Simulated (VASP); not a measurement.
# C (R-3m) in VASP: a series of runs

The runs below take C through elastic constants, with LDA.

Program: VASP 6.6.1. These are calculated values, not measurements. Logs are shortened: lines on timing, memory, paths and dates and some standing lists are left out, and cuts for length are marked.

### 1 The cell of the first run

It takes space group R-3m (No. 166, trigonal). The conventional cell has a = 2.411 Å, b = 2.411 Å, c = 8.149 Å, α = 90.00°, β = 90.00°, γ = 120.00°. C (site symmetry 3m) has 3 C at 1.39 Å within 1.9 Å.

### 2 Elastic constants, LDA

File INCAR:

```
SYSTEM = C
PREC = Accurate ; ENCUT = 600
EDIFF = 1E-8 ; ISMEAR = 0
SIGMA = 0.01 ; LREAL = .FALSE.
LASPH = .TRUE. ; NELM = 80
ALGO = Normal ; ISIF = 3
LWAVE = .FALSE. ; LCHARG = .FALSE.
NBANDS = 11 ; IBRION = 6
NFREE = 2 ; POTIM = 0.015
NSW = 1
```

File KPOINTS:

```
regular mesh
0
G
  12 12 12
  0 0 0
```

File POSCAR:

```
C
1.0
    1.2057263803      0.6961264503      2.7164693103
   -1.2057263803      0.6961264503      2.7164693103
    0.0000000000     -1.3922529005      2.7164693103
C
2
Direct
    0.1659936138      0.1659936138      0.1659936138
    0.8340063862      0.8340063862      0.8340063862
```

Potentials or basis: VASP PAW LDA potentials, release 64 (C).

Started as:

```bash
$ cat potpaw_LDA.64/C/POTCAR > POTCAR
$ mpirun -np 1 vasp_std > vasp.out
```

OUTCAR:

```text
SYSTEM = C
   PREC = Accurate
   ENCUT = 600
   EDIFF = 1E-8
   ISMEAR = 0
   LREAL = .FALSE.
   LASPH = .TRUE.
   NELM = 80
   ISIF = 3
   IBRION = 6
   NFREE = 2
   POTIM = 0.015
   NSW = 1

 ion  position               nearest neighbor table
   1  0.166  0.166  0.166-   2 1.39   2 1.39   2 1.39
   2  0.834  0.834  0.834-   1 1.39   1 1.39   1 1.39

  LATTYP: Found a trigonal (rhomboedric) cell.
 ALAT       =     3.0524700904
 COS(alpha) =     0.6879496404

  Lattice vectors:

 A1 = (   1.2057263803,   0.6961264503,   2.7164693103)
 A2 = (  -1.2057263803,   0.6961264503,   2.7164693103)
 A3 = (   0.0000000000,  -1.3922529005,   2.7164693103)

Analysis of symmetry for initial positions (statically):
=====================================================================
 Subroutine PRICEL returns:
 Original cell was already a primitive cell.

 Routine SETGRP: Setting up the symmetry group for a
 trigonal (rhombohedral) supercell.

 Subroutine GETGRP returns: Found 12 space group operations
 (whereof 12 operations were pure point group operations)
 out of a pool of 12 trial point group operations.

The static configuration has the point symmetry D_3d.

Analysis of symmetry for dynamics (positions and initial velocities):
=====================================================================
 Subroutine PRICEL returns:
 Original cell was already a primitive cell.

 Routine SETGRP: Setting up the symmetry group for a
 trigonal (rhombohedral) supercell.

 Subroutine GETGRP returns: Found 12 space group operations
 (whereof 12 operations were pure point group operations)
 out of a pool of 12 trial point group operations.

The dynamic configuration has the point symmetry D_3d.

 Subroutine INISYM returns: Found 12 space group operations
 (whereof 12 operations are pure point group operations),
 and found     1 'primitive' translations

----------------------------------------------------------------------------------------

                                     Primitive cell

  volume of cell :      13.6802

  direct lattice vectors                    reciprocal lattice vectors
     1.205726380  0.696126450  2.716469310     0.414687783  0.239420103  0.122708301
    -1.205726380  0.696126450  2.716469310    -0.414687783  0.239420103  0.122708301
     0.000000000 -1.392252900  2.716469310     0.000000000 -0.478840207  0.122708301

  length of vectors
     3.052470090  3.052470090  3.052470090     0.494312928  0.494312928  0.494312928

  position of ions in fractional coordinates (direct lattice)
     0.165993614  0.165993614  0.165993614
     0.834006386  0.834006386  0.834006386

  ion indices of the primitive-cell ions
   primitive index   ion index
                 1           1
                 2           2

----------------------------------------------------------------------------------------

 KPOINTS: regular mesh

Automatic generation of k-mesh.
 Grid dimensions read from file:
 generate k-points for:   12   12   12

 Generating k-lattice:

  Cartesian coordinates                     Fractional coordinates (reciprocal lattice)
     0.034557315  0.019951675  0.010225692     0.083333333 -0.000000000  0.000000000
    -0.034557315  0.019951675  0.010225692    -0.000000000  0.083333333  0.000000000
     0.000000000 -0.039903351  0.010225692     0.000000000  0.000000000  0.083333333

[... 113 lines left out ...]
  Total        1.9508064      1.9508064      1.8388611      0.0000000      0.0000000      0.0000000
  in kB      228.4713770    228.4713771    215.3607531      0.0000000      0.0000000      0.0000000
  external PRESSURE =     224.1011691 kB  Pullay stress =       0.0000000 kB
[... 89 lines left out ...]
  FREE ENERGIE OF THE ION-ELECTRON SYSTEM (eV)
  ---------------------------------------------------
  free  energy   TOTEN  =       -20.0157736402 eV

  energy  without entropy=      -20.0157736402  energy(sigma->0) =      -20.01577364

[... ionic steps 4 to 14 ...]

--------------------------------------- Ionic step       15  -------------------------------------------

 number of electron       8.0000000 magnetization

------------------------ aborting loop because EDIFF is reached ----------------------------------------
[... 67 lines left out ...]
--------------------------------------- Ionic step       17  -------------------------------------------

 number of electron       8.0000000 magnetization

 Free energy of the ion-electron system (eV)
  ---------------------------------------------------
  ext. energy  EPLUGINS =         0.00000000
  ---------------------------------------------------
  free energy    TOTEN  =       -20.05830576 eV

  energy without entropy =      -20.05830576  energy(sigma->0) =      -20.05830576

 E-fermi :   7.1129     XC(G=0): -12.2515

 val. band max:        7.0362413749   @ k =  -0.1667   0.4167   0.0833
 cond. band min:       7.8283663034   @ k =  -0.1667   0.4167   0.0833
 fundamental gap:      0.7921249285
 Fermi energy:         7.1129050036

 k-point     1 :       0.0000    0.0000    0.0000
  band No.  band energies     occupation
      1     -13.3037      2.00000
      2       1.9986      2.00000
      3       4.2904      2.00000
      4       4.2904      2.00000
      5      13.7095      0.00000
      6      16.0163      0.00000
      7      16.0163      0.00000
      8      18.8472      0.00000
      9      21.9583      0.00000
     10      30.8959      0.00000
     11      34.7903      0.00000
[... 309 lines left out ...]
 k-point    24 :      -0.4167    0.1667    0.0000
  band No.  band energies     occupation
      1      -6.9243      2.00000
      2      -6.0763      2.00000
      3      -1.0178      2.00000
      4       6.0288      2.00000
      5       8.9657      0.00000
      6      18.4428      0.00000
      7      19.2668      0.00000
      8      21.2257      0.00000
      9      25.0991      0.00000
     10      29.0038      0.00000
     11      32.4483      0.00000

 [... further k-points ...]

------------------------ aborting loop because EDIFF is reached ----------------------------------------

  FORCE on cell =-STRESS in cart. coord.  units (eV):
  Direction    XX          YY          ZZ          XY          YZ          ZX
  --------------------------------------------------------------------------------------
  -------------------------------------------------------------------------------------
  Total        1.9570624      1.9570624      1.8029795      0.0000000      0.0000000      0.0000000
  in kB      229.2040598    229.2040598    211.1584220      0.0000000      0.0000000      0.0000000
  external PRESSURE =     223.1888472 kB  Pullay stress =       0.0000000 kB
[... 17 lines left out ...]
  FREE ENERGIE OF THE ION-ELECTRON SYSTEM (eV)
  ---------------------------------------------------
  free  energy   TOTEN  =       -20.0583057607 eV

  energy  without entropy=      -20.0583057607  energy(sigma->0) =      -20.05830576

 INTERNAL STRAIN TENSORS FROM STRAINED CELLS
 ============================================

 INTERNAL STRAIN TENSOR FOR ION    1 for displacements in x,y,z  (eV/Angst):
          X           Y           Z          XY          YZ          ZX
  --------------------------------------------------------------------------------
  x     0.00000     0.00000     0.00000    17.17793     0.00000     0.52634
  y    17.19814   -17.31108     0.00000     0.00029     0.53282    -0.00124
  z    -0.46656    -0.43844     2.06476    -0.00003    -0.00251    -0.00006

 INTERNAL STRAIN TENSORS FROM DISPLACED ATOMS
 ============================================

 INTERNAL STRAIN TENSOR FOR ION    1 for displacements in x,y,z  (eV/Angst):
          X           Y           Z          XY          YZ          ZX
  --------------------------------------------------------------------------------
  x    -0.00000     0.00000     0.00000    17.19909     0.00000     0.53399
  y    17.19909   -17.19909     0.00000     0.00000     0.53399     0.00000
  z    -0.44762    -0.44762     2.05682     0.00000     0.00000     0.00000

 INTERNAL STRAIN TENSOR FOR ION    2 for displacements in x,y,z  (eV/Angst):
          X           Y           Z          XY          YZ          ZX
  --------------------------------------------------------------------------------
  x     0.00000     0.00000    -0.00000   -17.19909    -0.00000    -0.53399
  y   -17.19909    17.19909    -0.00000     0.00000    -0.53399     0.00000
  z     0.44762     0.44762    -2.05682     0.00000    -0.00000     0.00000

 Eigenvectors and eigenvalues of the dynamical matrix
 ----------------------------------------------------

   1 f  =   50.419337 THz   316.794038 2PiTHz 1681.808053 cm-1   208.517529 meV
             X         Y         Z           dx          dy          dz
      0.000000  0.000000  1.352750    -0.000001   -0.707107   -0.000000
      0.000000  0.000000  6.796658     0.000001    0.707107    0.000000
[... 16 lines left out ...]
   5 f  =    0.000000 THz     0.000003 2PiTHz    0.000016 cm-1     0.000002 meV
             X         Y         Z           dx          dy          dz
      0.000000  0.000000  1.352750     0.701626   -0.078223    0.040027
      0.000000  0.000000  6.796658     0.701626   -0.078223    0.040027

   6 f/i=    0.000001 THz     0.000004 2PiTHz    0.000021 cm-1     0.000003 meV
             X         Y         Z           dx          dy          dz
      0.000000  0.000000  1.352750    -0.086462   -0.672015    0.202288
      0.000000  0.000000  6.796658    -0.086462   -0.672015    0.202288

--------------------------------------------------------------------------------------------------------

 ELASTIC MODULI CONTR FROM IONIC RELAXATION (kBar)
 Direction    XX          YY          ZZ          XY          YZ          ZX
 --------------------------------------------------------------------------------
 XX        -556.1256    553.0917      6.9704     -0.0000    -17.2192     -0.0000
 YY         553.0917   -556.1256      6.9704      0.0000     17.2192      0.0000
 ZZ           6.9704      6.9704    -32.0290     -0.0000     -0.0000     -0.0000
 XY          -0.0000      0.0000     -0.0000   -554.6087     -0.0000    -17.2194
 YZ         -17.2192     17.2192     -0.0000     -0.0000     -0.5346     -0.0000
 ZX          -0.0000      0.0000     -0.0000    -17.2194     -0.0000     -0.5346
 --------------------------------------------------------------------------------

 TOTAL ELASTIC MODULI (kBar)
 Direction    XX          YY          ZZ          XY          YZ          ZX
 --------------------------------------------------------------------------------
 XX       14329.6548   2988.4900    -95.7820     -0.0000     99.3208     -0.0000
 YY        2988.4900  14329.6548    -95.7820      0.0000    -99.3208      0.0000
 ZZ         -95.7820    -95.7820   2055.1036     -0.0000      0.0000     -0.0000
 XY          -0.0000      0.0000     -0.0000   5670.5824     -0.0000     99.3207
 YZ          99.3208    -99.3208      0.0000     -0.0000    290.1938     -0.0000
 ZX          -0.0000      0.0000     -0.0000     99.3207     -0.0000    290.1939
 --------------------------------------------------------------------------------
```

Run time: 6.8 min. Hardware: 1 thread of Intel Xeon Platinum 8488C (Sapphire Rapids), shared host; peak memory 0.37 GiB.

What came out:

| Item | Value |
| --- | --- |
| Voigt bulk modulus | 426 GPa |
| Highest phonon frequency at Γ | 1682 cm⁻¹ |

Phonon frequencies in cm⁻¹ (negative: imaginary):
```csv
q point,frequencies
"(0.000, 0.000, 0.000)",0 0 0 837 1682 1682
```

Elastic tensor in Voigt notation (GPa, in the Cartesian axes of the cell as first typed):
```
1456  322   13   10    0    0
 322 1456   13  -10    0    0
  13   13  227    0    0    0
  10  -10    0   29    0    0
   0    0    0    0   29   10
   0    0    0    0   10  567
```

Clamped-ion elastic tensor (GPa):
```
1511  266   12   12    0    0
 266 1511   12  -12    0    0
  12   12  230    0    0    0
  12  -12    0   29    0    0
   0    0    0    0   29   12
   0    0    0    0   12  623
```

Pressure term: the pressures along x, y and z are 22.8, 22.8 and 21.5 GPa, from the first "in kB" line of OUTCAR. With IBRION = 6, VASP's tables follow a convention in which the nine constants of the upper-left block (C11, C12, …, C33) lack the cell's pressure, while stability, moduli and sound speeds follow from the slopes of stress against strain, which include it. So each of those nine had the mean of the pressures along its two axes added, and the others, such as C44, are unchanged. For a stress that isn't hydrostatic this is approximate, and the constants may still be off by about 1.3 GPa. That makes C11 1456 GPa in place of 1433, and the Voigt bulk modulus 426 GPa in place of 403. The table in the OUTCAR excerpt is as VASP printed it.

Caveat: the cell is under stress, which shifts elastic constants.

### 3 Elastic constants, LDA

This run uses another cell than the first one, of 7.80 Å³/atom.

File INCAR:

```
PREC = Accurate
ENCUT = 600
EDIFF = 1E-8
ISMEAR = 0
SIGMA = 0.01
LREAL = F
LASPH = T
NELM = 60
ALGO = Normal
ISIF = 3
LWAVE = F
LCHARG = F
GGA = CA
NBANDS = 11
IBRION = 6
NFREE = 2
POTIM = 0.015
NSW = 1
```

File KPOINTS:

```
regular mesh
0
Gamma
  12 12 12
```

File POSCAR:

```
C
1.0
    1.2179550667      0.7031866857      3.0343290203
   -1.2179550667      0.7031866857      3.0343290203
    0.0000000000     -1.4063733713      3.0343290203
C
2
Direct
    0.1664576416      0.1664576416      0.1664576416
    0.8335423584      0.8335423584      0.8335423584
```

Potentials or basis: VASP PAW LDA potentials, release 64 (C).

Started as:

```bash
$ cat potpaw_LDA.64/C/POTCAR > POTCAR
$ mpirun -np 1 vasp_std > vasp.out
```

OUTCAR:

```text
PREC = Accurate
   ENCUT = 600
   EDIFF = 1E-8
   ISMEAR = 0
   LREAL = F
   LASPH = T
   NELM = 60
   ISIF = 3
   GGA = CA
   IBRION = 6
   NFREE = 2
   POTIM = 0.015
   NSW = 1

 ion  position               nearest neighbor table
   1  0.166  0.166  0.166-   2 1.41   2 1.41   2 1.41
   2  0.834  0.834  0.834-   1 1.41   1 1.41   1 1.41

  LATTYP: Found a trigonal (rhomboedric) cell.
 ALAT       =     3.3444040819
 COS(alpha) =     0.7347502160

  Lattice vectors:

 A1 = (   1.2179550667,   0.7031866857,   3.0343290203)
 A2 = (  -1.2179550667,   0.7031866857,   3.0343290203)
 A3 = (   0.0000000000,  -1.4063733713,   3.0343290203)

Analysis of symmetry for initial positions (statically):
=====================================================================
 Subroutine PRICEL returns:
 Original cell was already a primitive cell.

 Routine SETGRP: Setting up the symmetry group for a
 trigonal (rhombohedral) supercell.

 Subroutine GETGRP returns: Found 12 space group operations
 (whereof 12 operations were pure point group operations)
 out of a pool of 12 trial point group operations.

The static configuration has the point symmetry D_3d.

Analysis of symmetry for dynamics (positions and initial velocities):
[... 704 lines left out ...]
  in kB       57.7394068     57.7394068     44.3768796      0.0000000      0.0000000      0.0000000
  external PRESSURE =      53.2852311 kB  Pullay stress =       0.0000000 kB
[... 17 lines left out ...]
  FREE ENERGIE OF THE ION-ELECTRON SYSTEM (eV)
  ---------------------------------------------------
  free  energy   TOTEN  =       -20.2068886668 eV

  energy  without entropy=      -20.2068886668  energy(sigma->0) =      -20.20688867

 INTERNAL STRAIN TENSORS FROM STRAINED CELLS
 ============================================

 INTERNAL STRAIN TENSOR FOR ION    1 for displacements in x,y,z  (eV/Angst):
          X           Y           Z          XY          YZ          ZX
  --------------------------------------------------------------------------------
  x     0.00000     0.00000     0.00000    14.78932     0.00000     0.13872
  y    14.83621   -14.89222     0.00000     0.00042     0.13997    -0.00028
  z    -0.14754    -0.14688     0.65252    -0.00003    -0.00153    -0.00002

 INTERNAL STRAIN TENSORS FROM DISPLACED ATOMS
 ============================================

 INTERNAL STRAIN TENSOR FOR ION    1 for displacements in x,y,z  (eV/Angst):
          X           Y           Z          XY          YZ          ZX
  --------------------------------------------------------------------------------
  x     0.00000    -0.00000     0.00000    14.80834     0.00000     0.14304
  y    14.80834   -14.80834     0.00000     0.00000     0.14304     0.00000
  z    -0.14533    -0.14533     0.64885     0.00000     0.00000     0.00000

 INTERNAL STRAIN TENSOR FOR ION    2 for displacements in x,y,z  (eV/Angst):
          X           Y           Z          XY          YZ          ZX
  --------------------------------------------------------------------------------
  x    -0.00000     0.00000     0.00000   -14.80834     0.00000    -0.14304
  y   -14.80834    14.80834    -0.00000     0.00000    -0.14304     0.00000
  z     0.14533     0.14533    -0.64885     0.00000    -0.00000     0.00000

 Eigenvectors and eigenvalues of the dynamical matrix
 ----------------------------------------------------

   1 f  =   48.840086 THz   306.871308 2PiTHz 1629.129894 cm-1   201.986273 meV
             X         Y         Z           dx          dy          dz
      0.000000  0.000000  1.515262    -0.000002   -0.707107   -0.000000
      0.000000  0.000000  7.587725     0.000002    0.707107    0.000000
[... 16 lines left out ...]
   5 f  =    0.000000 THz     0.000001 2PiTHz    0.000007 cm-1     0.000001 meV
             X         Y         Z           dx          dy          dz
      0.000000  0.000000  1.515262     0.000000   -0.525021    0.473659
      0.000000  0.000000  7.587725     0.000000   -0.525021    0.473659

   6 f/i=    0.000001 THz     0.000004 2PiTHz    0.000021 cm-1     0.000003 meV
             X         Y         Z           dx          dy          dz
      0.000000  0.000000  1.515262    -0.000000    0.473659    0.525021
      0.000000  0.000000  7.587725    -0.000000    0.473659    0.525021

--------------------------------------------------------------------------------------------------------

 ELASTIC MODULI CONTR FROM IONIC RELAXATION (kBar)
 Direction    XX          YY          ZZ          XY          YZ          ZX
 --------------------------------------------------------------------------------
 XX        -384.5503    384.2915      0.5778      0.0000     -3.7132      0.0000
 YY         384.2915   -384.5503      0.5778     -0.0000      3.7132     -0.0000
 ZZ           0.5778      0.5778     -2.5795      0.0000     -0.0000      0.0000
 XY           0.0000     -0.0000      0.0000   -384.4209      0.0000     -3.7132
 YZ          -3.7132      3.7132     -0.0000      0.0000     -0.0359      0.0000
 ZX           0.0000     -0.0000      0.0000     -3.7132      0.0000     -0.0359
 --------------------------------------------------------------------------------

 TOTAL ELASTIC MODULI (kBar)
 Direction    XX          YY          ZZ          XY          YZ          ZX
 --------------------------------------------------------------------------------
 XX       12237.3146   2373.8985    -80.9905      0.0000     41.9865      0.0000
 YY        2373.8985  12237.3146    -80.9905     -0.0000    -41.9865     -0.0000
 ZZ         -80.9905    -80.9905    846.0888      0.0000      0.0000      0.0000
 XY           0.0000     -0.0000     -0.0000   4931.7080      0.0000     41.9865
 YZ          41.9865    -41.9865      0.0000      0.0000    114.7984      0.0000
 ZX           0.0000     -0.0000      0.0000     41.9865      0.0000    114.7981
 --------------------------------------------------------------------------------
```

OSZICAR:

```text
N       E                     dE             d eps       ncg     rms          rms(c)
DAV:   1     0.631009365801E+01    0.63101E+01   -0.50104E+03  4254   0.756E+02
DAV:   2    -0.210080679912E+02   -0.27318E+02   -0.25778E+02  5311   0.143E+02
DAV:   3    -0.216524971283E+02   -0.64443E+00   -0.64329E+00  5157   0.182E+01
[... 160 lines left out ...]
DAV:   3    -0.202069076999E+02    0.75302E-03   -0.20175E-03  4771   0.282E-01    0.148E-02
DAV:   4    -0.202068909830E+02    0.16717E-04   -0.93458E-05  5071   0.771E-02    0.618E-03
DAV:   5    -0.202068887287E+02    0.22543E-05   -0.76890E-06  4813   0.189E-02    0.141E-03
DAV:   6    -0.202068886701E+02    0.58596E-07   -0.40474E-07  5159   0.471E-03    0.491E-04
DAV:   7    -0.202068886668E+02    0.32451E-08   -0.17953E-08  3844   0.977E-04
  17 F= -.20206889E+02 E0= -.20206889E+02  d E =-.610989E-51
```

Wall time 13 min (1 thread of Intel Xeon Platinum 8488C (Sapphire Rapids), shared host); peak memory 0.41 GiB.

What came out:

* Voigt bulk modulus: 336 GPa
* Highest phonon frequency at Γ: 1629 cm⁻¹

Phonon frequencies in cm⁻¹ (negative: imaginary):
```
              q point          frequencies
(0.000, 0.000, 0.000)  0 0 0 871 1629 1629
```

Elastic tensor in Voigt notation (GPa, in the Cartesian axes of the cell as first typed):
```
1229  243   -3    4    0    0
 243 1229   -3   -4    0    0
  -3   -3   89    0    0    0
   4   -4    0   11    0    0
   0    0    0    0   11    4
   0    0    0    0    4  493
```

Clamped-ion elastic tensor (GPa):
```
1268  205   -3    5    0    0
 205 1268   -3   -5    0    0
  -3   -3   89    0    0    0
   5   -5    0   11    0    0
   0    0    0    0   11    5
   0    0    0    0    5  532
```

Pressure term: here the pressures along x, y and z are 5.8, 5.8 and 4.6 GPa, so each of the nine constants of the upper-left block (C11, C12, …, C33) had the mean of the pressures along its two axes added. For a stress that isn't hydrostatic this is approximate, and the constants may still be off by about 1.2 GPa. The stress quoted in this step is from later in the run. That makes C11 1229 GPa in place of 1224, and the Voigt bulk modulus 336 GPa in place of 330. The table in the OUTCAR excerpt is as VASP printed it.

Caveat: the cell is under stress, which shifts elastic constants.
